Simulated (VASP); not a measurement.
# AlCo (Pm-3m) in VASP: single point with PBEsol+U

Aim: the single point of AlCo with PBEsol+U.

Everything below comes from runs of VASP 6.6.1. Logs are shortened: lines on timing, memory, paths and dates and some standing lists are left out, and cuts for length are marked.

## (1) The cell of the first run

It takes space group Pm-3m (No. 221, cubic). The conventional cell has a = 2.823 Å, b = 2.823 Å, c = 2.823 Å, α = 90.00°, β = 90.00°, γ = 90.00°. Al (site symmetry m-3m) has 8 Co at 2.44 Å and 6 Al at 2.82 Å within 3.2 Å. Within 3.2 Å of Co (site symmetry m-3m) lie 8 Al at 2.44 Å and 6 Co at 2.82 Å.

## (2) Single point, PBEsol+U

Contents of INCAR:

```
SYSTEM = AlCo
PREC = Accurate ; ENCUT = 600
EDIFF = 1E-6 ; ISMEAR = 0
SIGMA = 0.1 ; LREAL = .False.
LASPH = .True. ; NELM = 200
ALGO = Normal ; ISIF = 2
LWAVE = .False. ; LCHARG = .False.
LMAXMIX = 4 ; LDAU = .True.
LDAUTYPE = 2 ; LDAUL = -1 2
LDAUU = 0 5 ; LDAUJ = 0 0
LDAUPRINT = 1 ; GGA = PS
ISYM = 0 ; NBANDS = 13
GGA_COMPAT = .False.
```

Contents of KPOINTS:

```
Automatic mesh
0
Gamma
  9 9 21
  0 0 0
```

Contents of POSCAR:

```
AlCo
1.0
    3.9917387472      0.0000000000      0.0000000000
   -1.9958693736      3.4569471603      0.0000000000
    1.9958693736      1.1523157201      1.6296205195
Al Co
1 1
Direct
    0.0000000000      0.0000000000      0.0000000000
    0.0000000000      0.5000000000      0.5000000000
```

Potentials or basis: VASP PAW PBE potentials, release 64 (Al, Co).

The run is started by

```console
$ cat potpaw_PBE.64/Al/POTCAR potpaw_PBE.64/Co/POTCAR > POTCAR
$ mpirun -np 1 vasp_std > vasp.out
```

OUTCAR:

```text
SYSTEM = AlCo
   PREC = Accurate
   ENCUT = 600
   EDIFF = 1E-6
   ISMEAR = 0
   LREAL = .False.
   LASPH = .True.
   NELM = 200
   ISIF = 2
   GGA = PS
   ISYM = 0

 ion  position               nearest neighbor table
   1  0.000  0.000  0.000-   2 2.44   2 2.44   2 2.44   2 2.44   2 2.44   2 2.44   2 2.44
   2  0.000  0.500  0.500-   1 2.44   1 2.44   1 2.44   1 2.44   1 2.44   1 2.44   1 2.44

IMPORTANT INFORMATION: All symmetrisations will be switched off!
NOSYMM: (Re-)initialisation of all symmetry stuff for point group C_1.

----------------------------------------------------------------------------------------

                                     Primitive cell

  volume of cell :      22.4875

  direct lattice vectors                    reciprocal lattice vectors
     3.991738747  0.000000000  0.000000000     0.250517397  0.144636287 -0.409093196
    -1.995869374  3.456947160  0.000000000     0.000000000  0.289272573 -0.204546598
     1.995869374  1.152315720  1.629620519     0.000000000  0.000000000  0.613639794

  length of vectors
     3.991738747  3.991738747  2.822585537     0.501034794  0.354285100  0.613639794

  position of ions in fractional coordinates (direct lattice)
     0.000000000  0.000000000  0.000000000
     1.000000000  0.500000000  0.500000000

  ion indices of the primitive-cell ions
   primitive index   ion index
                 1           1
                 2           2

----------------------------------------------------------------------------------------

 KPOINTS: Automatic mesh

Automatic generation of k-mesh.
 Grid dimensions read from file:
 generate k-points for:    9    9   21

 Generating k-lattice:

  Cartesian coordinates                     Fractional coordinates (reciprocal lattice)
     0.027835266  0.016070699 -0.045454800     0.111111111  0.000000000  0.000000000
     0.000000000  0.032141397 -0.022727400     0.000000000  0.111111111  0.000000000
     0.000000000  0.000000000  0.029220943     0.000000000  0.000000000  0.047619048

  Length of vectors
     0.055670533  0.039365011  0.029220943

  Shift w.r.t. Gamma in fractional coordinates (k-lattice)
     0.000000000  0.000000000  0.000000000

 -----------------------------------------------------------------------------
|                                                                             |
|           W    W    AA    RRRRR   N    N  II  N    N   GGGG   !!!           |
|           W    W   A  A   R    R  NN   N  II  NN   N  G    G  !!!           |
|           W    W  A    A  R    R  N N  N  II  N N  N  G       !!!           |
|           W WW W  AAAAAA  RRRRR   N  N N  II  N  N N  G  GGG   !            |
|           WW  WW  A    A  R   R   N   NN  II  N   NN  G    G                |
|           W    W  A    A  R    R  N    N  II  N    N   GGGG   !!!           |
|                                                                             |
|     Your reciprocal lattice and k-lattice belong to different lattice       |
|     classes:                                                                |
|                                                                             |
|        The reciprocal lattice is simple cubic,                              |
|        whereas your k-lattice is base-centered monoclinic.                  |
|                                                                             |
|     Results are often still useful ...                                      |
|                                                                             |
 -----------------------------------------------------------------------------

 WARNING: IBZKPT: internal override: KBLOWUP is changed to .FALSE.
      ... skipping the blow-up phase ...

 Subroutine IBZKPT returns following result:
 ===========================================

 Found    851 irreducible k-points:

 Following reciprocal coordinates:
            Coordinates               Weight
  0.000000  0.000000  0.000000      1.000000
  0.111111  0.000000  0.000000      2.000000
  0.222222  0.000000  0.000000      2.000000
  0.333333 -0.000000  0.000000      2.000000
[... 42 lines left out ...]
   NSW    =      0    number of steps for IOM
   IBRION =     -1    ionic relax: 0-MD 1-quasi-New 2-CG
   NFREE  =      0    steps in history (QN), initial steepest desc. (CG)
   ISIF   =      2    stress and relaxation
   ISYM   =      0    0-nonsym 1-usesym 2-fastsym
   POTIM  = 0.5000    time-step for ionic-motion
   TEBEG  =    0.0;   TEEND  =   0.0 temperature during run
   PSTRESS=    0.0 pullay stress
   NELECT =      12.0000    total number of electrons
   NUPDOWN=      -1.0000    fix difference up-down
   EMIN   =  10.00;   EMAX   =-10.00  energy-range for DOS
   EFERMI =   0.00;   METHOD = LEGACY
   ISMEAR =     0;   SIGMA  =   0.10  broadening in eV -4-tet -1-fermi 0-gaus
   EFERMI_NEDOS =   21; number of points for ismear=-14 and -15
   IALGO  =     38    algorithm
   IMIX   =      4    mixing-type and parameters
     AMIX     =   0.40;   BMIX     =  1.00
     AMIX_MAG =   1.60;   BMIX_MAG =  1.00
  volume/ion in A,a.u.               =      11.24        75.88
  Fermi-wavevector in a.u.,A,eV,Ry     =   1.327868  2.509306 23.990236  1.763233
  Thomas-Fermi vector in A             =   2.457148
   LORBIT       =      0    0 simple, 1 ext, 2 COOP (PROOUT), +10 PAW based schemes
 LDA+U is selected, type is set to LDAUTYPE =  2
   angular momentum for each species LDAUL =    -1    2
   U (eV)           for each species LDAUU =   0.0  5.0
   J (eV)           for each species LDAUJ =   0.0  0.0
   GGA     = PS    functional components
   LHFCALC =     F    Hartree Fock is set to
   AEXX    =    0.0000 exact exchange contribution
   IVDW    =     0    specifies the selected vdW correction
   LEPSILON=     F    determine dielectric tensor
   LRPA    =     F    only Hartree local field effects (RPA)
 non-spin polarized calculation
 Gauss-broadening in eV      SIGMA  =   0.10
  energy-cutoff  :      600.00
  volume of cell :       22.49
 maximum number of plane-waves:       767
   NGX = 15   NGY = 15   NGZ = 11

atom =   2  type =  2  l = 2

 onsite density matrix

spin component  1

  0.7904 -0.0001  0.0002 -0.1126 -0.0002
 -0.0001  0.7118 -0.0001 -0.0001 -0.1125
  0.0002 -0.0001  0.8704 -0.0001  0.0001
 -0.1126 -0.0001 -0.0001  0.7116 -0.0001
 -0.0002 -0.1125  0.0001 -0.0001  0.7907

spin component  2

  0.7904 -0.0001  0.0002 -0.1126 -0.0002
 -0.0001  0.7118 -0.0001 -0.0001 -0.1125
  0.0002 -0.0001  0.8704 -0.0001  0.0001
 -0.1126 -0.0001 -0.0001  0.7116 -0.0001
 -0.0002 -0.1125  0.0001 -0.0001  0.7907

 occupancies and eigenvectors

  o =  0.6315  v =  0.5012  0.4079 -0.0001  0.7061  0.2895  0.0000  0.0000  0.0000  0.0000  0.0000      0.0000  0.0000  0.0000  0.0000  0.0000  0.0000  0.0000  0.0000  0.0000  0.0000
  o =  0.6315  v =  0.0000  0.0000  0.0000  0.0000  0.0000  0.5012  0.4079 -0.0001  0.7061  0.2895      0.0000  0.0000  0.0000  0.0000  0.0000  0.0000  0.0000  0.0000  0.0000  0.0000
  o =  0.6321  v = -0.2892  0.7065  0.0000 -0.4081  0.5007  0.0000  0.0000  0.0000  0.0000  0.0000      0.0000  0.0000  0.0000  0.0000  0.0000  0.0000  0.0000  0.0000  0.0000  0.0000
  o =  0.6321  v =  0.0000  0.0000  0.0000  0.0000  0.0000 -0.2892  0.7065  0.0000 -0.4081  0.5007      0.0000  0.0000  0.0000  0.0000  0.0000  0.0000  0.0000  0.0000  0.0000  0.0000
  o =  0.8701  v =  0.0000  0.0000  0.0000  0.0000  0.0000  0.5215 -0.2137 -0.6743 -0.3702  0.3010      0.0000  0.0000  0.0000  0.0000  0.0000  0.0000  0.0000  0.0000  0.0000  0.0000
  o =  0.8701  v =  0.5215 -0.2137 -0.6743 -0.3702  0.3010  0.0000  0.0000  0.0000  0.0000  0.0000      0.0000  0.0000  0.0000  0.0000  0.0000  0.0000  0.0000  0.0000  0.0000  0.0000
  o =  0.8705  v = -0.4079 -0.5008 -0.0001  0.2891  0.7065  0.0000  0.0000  0.0000  0.0000  0.0000      0.0000  0.0000  0.0000  0.0000  0.0000  0.0000  0.0000  0.0000  0.0000  0.0000
  o =  0.8705  v =  0.0000  0.0000  0.0000  0.0000  0.0000 -0.4079 -0.5008 -0.0001  0.2891  0.7065      0.0000  0.0000  0.0000  0.0000  0.0000  0.0000  0.0000  0.0000  0.0000  0.0000
  o =  0.8706  v =  0.0000  0.0000  0.0000  0.0000  0.0000 -0.4762  0.1952 -0.7384  0.3379 -0.2750      0.0000  0.0000  0.0000  0.0000  0.0000  0.0000  0.0000  0.0000  0.0000  0.0000
  o =  0.8706  v = -0.4762  0.1952 -0.7384  0.3379 -0.2750  0.0000  0.0000  0.0000  0.0000  0.0000      0.0000  0.0000  0.0000  0.0000  0.0000  0.0000  0.0000  0.0000  0.0000  0.0000

 number of electron      11.9999998 magnetization

 Free energy of the ion-electron system (eV)
  ---------------------------------------------------
  ext. energy  EPLUGINS =         0.00000000
  ---------------------------------------------------
  free energy    TOTEN  =        -8.86249647 eV

  energy without entropy =       -8.85962680  energy(sigma->0) =       -8.86106163

 E-fermi :  10.6914     XC(G=0): -12.4973

 val. band max:       10.6891108047   @ k =  -0.4444   0.3333   0.4286
 cond. band min:      10.6961870944   @ k =  -0.4444   0.1111   0.0476
 fundamental gap:      0.0070762897
 Fermi energy:        10.6914354243

 k-point     1 :       0.0000    0.0000    0.0000
  band No.  band energies     occupation
      1      -0.4460      2.00000
      2       7.5829      2.00000
      3       7.5837      2.00000
      4       8.7451      2.00000
      5       8.7462      2.00000
      6       8.7477      2.00000
      7      16.9190      0.00000
      8      16.9194      0.00000
      9      16.9202      0.00000
     10      19.5691      0.00000
     11      19.5697      0.00000
     12      26.5639      0.00000
     13      32.1485      0.00000
[... 354 lines left out ...]
  band No.  band energies     occupation
      1       1.6310      2.00000
      2       6.4256      2.00000
      3       8.0431      2.00000
      4       8.0777      2.00000
      5       8.0786      2.00000
      6       8.8297      2.00000
      7      11.4462      0.00000
      8      19.3019      0.00000
      9      19.3730      0.00000
     10      19.3738      0.00000
     11      24.4268      0.00000
     12      25.1480      0.00000
     13      25.1487      0.00000

 [... further k-points ...]
[... 5 lines left out ...]
  --------------------------------------------------------------------------------------
  -------------------------------------------------------------------------------------
  Total       -1.0988072     -1.0888236     -1.0792984     -0.0086524      0.0035201      0.0060952
  in kB      -78.2871992    -77.5758918    -76.8972447     -0.6164636      0.2507966      0.4342706
  external PRESSURE =     -77.5867786 kB  Pullay stress =       0.0000000 kB

 VOLUME and BASIS-vectors are now :
 -----------------------------------------------------------------------------
  energy-cutoff  :      600.00
  volume of cell :       22.49
      direct lattice vectors                 reciprocal lattice vectors
     3.991738747  0.000000000  0.000000000     0.250517397  0.144636287 -0.409093196
    -1.995869374  3.456947160  0.000000000     0.000000000  0.289272573 -0.204546598
     1.995869374  1.152315720  1.629620519     0.000000000  0.000000000  0.613639794

 POSITION                                       TOTAL-FORCE (eV/Angst)
 -----------------------------------------------------------------------------------
      0.00000      0.00000      0.00000        -0.000000     -0.000000      0.000000
      0.00000      2.30463      0.81481         0.000000      0.000000     -0.000000
 -----------------------------------------------------------------------------------
    total drift:                                0.000000      0.000000     -0.000000

  FREE ENERGIE OF THE ION-ELECTRON SYSTEM (eV)
  ---------------------------------------------------
  free  energy   TOTEN  =        -8.8624964694 eV

  energy  without entropy=       -8.8596267996  energy(sigma->0) =       -8.86106163
```

Run time: 6.7 min. Hardware: 1 thread of Oxide Virtual Turin-like, shared host; peak memory 0.41 GiB.

What came out:

| Quantity | Value |
| --- | --- |
| Free energy | -8.8625 eV |
| Pressure | -7.8 GPa |
| Band gap on the k mesh | zero (bands 6 and 7 overlap by 2.44 eV) |

Eigenvalues of the final occupation matrices:
```
    site  spin  trace               eigenvalues
site 2 d     1   3.87  0.63 0.63 0.87 0.87 0.87
site 2 d     2   3.87  0.63 0.63 0.87 0.87 0.87
```

Caveat: the cell stands under tension; the PAW data sets were made with another functional, which shifts forces and pressure a little; the run has no spin polarisation; U without spin polarisation on a metal has little footing; the U is typed as a test and isn't derived for this compound. Spin polarisation is off, so any magnetic state and its effect on volume and gap are missing.
